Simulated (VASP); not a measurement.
Set up this calculation in VASP 6.6.1, as the native input.

```
Task                   : single point
Functional             : PBE
Potentials or basis    : VASP PAW PBE potentials, release 64 (Bi_d, Zr_sv, Br)
Cutoff                 : 500 eV
k mesh                 : 4 × 3 × 7
Occupations            : fermi-dirac, width 0.0986 eV
Spin                   : no spin polarisation
Dipole correction      : no
Further INCAR settings : ALGO = Normal; EDIFF = 1e-06; NBANDS = 80
```

The structure of ZrBiBr lies in POSCAR:

```
ZrBiBr
1.0
    7.1209727247      0.0000000000      0.0000000000
    0.0000000000     15.6797261391      0.0000000000
    0.0000000000      0.0000000000      3.3884785130
Bi Zr Br
4 4 4
Direct
    0.0618537432      0.1443796679      0.2500000000
    0.9381462568      0.8556203321      0.7500000000
    0.5618537432      0.3556203321      0.2500000000
    0.4381462568      0.6443796679      0.7500000000
    0.7742404956     -0.0011734301      0.2500000000
    0.2257595044      1.0011734301      0.7500000000
    0.2742404956      0.5011734301      0.2500000000
    0.7257595044      0.4988265699      0.7500000000
    0.4323589207      0.8992296198      0.2500000000
    0.5676410793      0.1007703802      0.7500000000
    0.9323589207      0.6007703802      0.2500000000
    0.0676410793      0.3992296198      0.7500000000
```

These files were run (other wordings do the same):

INCAR

```
  PREC = Accurate
  ENCUT = 500
  EDIFF = 1E-6
  ISMEAR = -1
  SIGMA = 0.0986
  LREAL = False
  LASPH = True
  NELM = 120
  ALGO = Normal
  ISIF = 2
  LWAVE = False
  LCHARG = False
  GGA = PE
  NBANDS = 80
  GGA_COMPAT = False
```

KPOINTS

```
Automatic mesh
0
Gamma
  4 3 7
```

Potentials or basis: VASP PAW PBE potentials, release 64 (Bi_d, Zr_sv, Br).

Launch:

```sh
$ cat potpaw_PBE.64/Bi_d/POTCAR potpaw_PBE.64/Zr_sv/POTCAR potpaw_PBE.64/Br/POTCAR > POTCAR
$ mpirun -np 1 vasp_std > vasp.out
```

It gave:

* Pressure: 0.0 GPa
* Largest force: 0.007 eV/Å
* Band gap on the k mesh: zero (bands 68 and 69 overlap by 0.51 eV)

Caveat: spin-orbit coupling is left out, which moves the levels of the heavy elements; this functional lacks dispersion, which binds layers or chains, so the pressure and a relaxed spacing across them are unreliable.

Run time: 23 min on 1 thread of Oxide Virtual Turin-like Processor, with other jobs on the host, peak memory 0.75 GiB.
